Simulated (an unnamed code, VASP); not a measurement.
Two plane-wave programs on Si

```
Si
1.0
     4.47618    0.00000    0.00000
    -2.23809    3.87648    0.00000
     0.00000    0.00000    2.56725
Si
3
Direct
  0.00000 0.00000 0.00000
  0.33333 0.66667 0.50000
  0.66667 0.33333 0.50000
```

Alike in both runs: task single point; functional LDA; k mesh 11 × 11 × 16; occupations fermi-dirac, width 0.1 eV; no spin polarisation.

```csv
,VASP,unnamed code
version,VASP 6.6.1,unnamed code
potentials or method,"VASP PAW LDA potentials, release 64 (Si), cutoff 520 eV","plane waves (420 eV) with PAW, scalar-relativistic"
valence electrons in the cell,12,12
```

```tsv
	VASP	unnamed code	unnamed code less VASP
pressure (GPa)	-3.6	-3.7	-0.06
traceless stress, the component that is largest in VASP (GPa)	-0.66	-0.67	-0.012
```

LDA's correlation is that of Perdew and Zunger in VASP and of Perdew and Wang (1992) in the unnamed code.
